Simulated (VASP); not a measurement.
**YSi2: single point with LDA**

Crystal: YSi2.

```xyz
3
Lattice="3.8500 0.0000 0.0000 -1.9250 3.3342 0.0000 0.0000 0.0000 4.1400" Properties=species:S:1:pos:R:3 pbc="T T T"
Y     1.9074    3.3328    4.1398
Si   -0.0296    2.2827    2.1195
Si    1.9057    1.0904    2.0501
```

| Property | Result |
| --- | --- |
| Program | VASP 6.6.1 |
| Task | single point |
| Functional | LDA |
| Potentials or basis | VASP PAW LDA potentials, release 64 (Y_sv, Si) |
| Cutoff | 520 eV |
| k mesh | 6 × 6 × 5 |
| Occupations | methfessel-paxton, width 0.1 eV |
| Spin | no spin polarisation |

- Pressure: 5.6 GPa
- Largest force: 1.370 eV/Å
- Band gap on the k mesh: zero (an odd number of electrons rules out a gap without spin polarisation)

Forces on the atoms (eV/Å):
```
Y   -0.031  0.076  0.146
Si   0.139 -1.363 -0.043
Si  -0.108  1.287 -0.103
```

Stress tensor (GPa, compression positive):
```
 6.47  0.39 -0.02
 0.39 14.34 -0.07
-0.02 -0.07 -4.10
```

Levels at points of the mesh, in eV from the Fermi level:
```
           k point  band 5  band 6  band 7  band 8  band 9  band 10  band 11  band 12  band 13  band 14
(0.00, 0.00, 0.00)  -12.99   -3.71   -3.25   -3.23   -2.13    -0.13     0.78     1.35     2.26     2.42
(0.50, 0.00, 0.00)  -10.33   -9.17   -4.28   -3.50   -2.84     0.35     1.11     2.03     2.69     3.51
(0.00, 0.50, 0.00)  -10.08   -9.56   -4.11   -3.30   -2.72    -0.05     1.05     1.92     2.80     3.51
(0.50, 0.50, 0.00)  -10.36   -9.10   -4.32   -3.53   -2.86     0.41     1.11     2.06     2.68     3.51
```

Run time: 93 s on 1 thread of Intel Xeon 8259CL, on a shared host, peak memory 0.23 GiB.

Caveat: the cell stands under pressure; forces of over 1 eV/Å act on the atoms, so gaps and moduli don't describe the material at rest.
